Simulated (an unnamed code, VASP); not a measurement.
# One calculation of Hg3W, two programs

Contents of INCAR:

```
SYSTEM = Hg3W
PREC     = Accurate       ! precision mode
ENCUT    = 520            ! plane-wave cutoff, eV
EDIFF    = 1E-6           ! SCF threshold, eV
ISMEAR   = 0              ! smearing method
SIGMA    = 0.1            ! smearing width, eV
LREAL    = .False.        ! projectors in reciprocal space
LASPH    = .True.         ! aspherical terms in the spheres
NELM     = 60             ! most SCF steps
ALGO     = Fast           ! electronic algorithm
ISIF     = 2              ! what is computed and relaxed
LWAVE    = .False.        ! write WAVECAR
LCHARG   = .True.         ! write CHGCAR
GGA      = PE             ! functional
LELF     = .True.         ! ELF
LVHAR    = .True.       
NBANDS   = 33             ! bands
```

KPOINTS

```
Automatic mesh
0
Gamma
  4 4 4
  0 0 0
```

File POSCAR:

```
Hg3W
1.0
   -3.0061254400      3.0061254400      3.0061254400
    3.0061254400     -3.0061254400      3.0061254400
    3.0061254400      3.0061254400     -3.0061254400
Hg W
3 1
Direct
    0.0000000000      0.5000000000      0.5000000000
    0.5000000000      0.0000000000      0.5000000000
    0.5000000000      0.5000000000      0.0000000000
    0.0000000000      0.0000000000      0.0000000000
```

Input for the unnamed code:

```yaml
crystal:
  lattice:
    - [-3.00612544, 3.00612544, 3.00612544]
    - [3.00612544, -3.00612544, 3.00612544]
    - [3.00612544, 3.00612544, -3.00612544]
  atoms:
    - { symbol: Hg, position: [0.0, 0.5, 0.5] }
    - { symbol: Hg, position: [0.5, 0.0, 0.5] }
    - { symbol: Hg, position: [0.5, 0.5, 0.0] }
    - { symbol: W, position: [0.0, 0.0, 0.0] }
basis:
  ecutwfc: 420
kpoints:
  mp_grid: { grid: [4, 4, 4] }
hamiltonian:
  xc: pbe
scf:
  occupations: { method: gaussian, width: 0.1 }
  lower_state_search: "off"
output:
  forces: true
  stress: true
  eigenvalues: true
```

Alike in both runs: task single point; functional PBE; k mesh 4 × 4 × 4; occupations gaussian, width 0.1 eV; no spin polarisation.

|  | VASP | unnamed code |
| --- | --- | --- |
| version | VASP 6.6.1 | unnamed code |
| potentials or method | VASP PAW PBE potentials, release 64 (Hg, W_sv) | scalar-relativistic, plane waves, PAW |
| plane-wave cutoff (eV) | 520 | 420 |
| valence electrons in the cell | 50 | 74 |

```csv
,VASP,unnamed code,unnamed code less VASP
gap on the k mesh at the Fermi level (eV),none,none,-
pressure (GPa),-6.4,-6.7,-0.25
```

A gap of «none» marks a metal or a gap that the smearing closes. VASP's potentials hold 50 valence electrons a cell and the unnamed code's 74, so a difference there can come from the potentials and not from the codes.

The k mesh is coarse, so the values compare programs but aren't converged. Neither program's run includes spin-orbit coupling.

Time and hardware:

- unnamed code: 2.1 s of wall time on 1 thread of an Intel Xeon at 2.8 GHz (Skylake/Cascade Lake), started by `dft run input.yaml --threads 1 --pin off --max-ram 2560MiB --backend cpu --events-out ev --progress --plain --runs-dir out`.

Each run was timed once on a host shared with other jobs, which can slow it. A run may also have computed things that aren't shown. The unnamed code was a development build. These times show the scale of the cost.
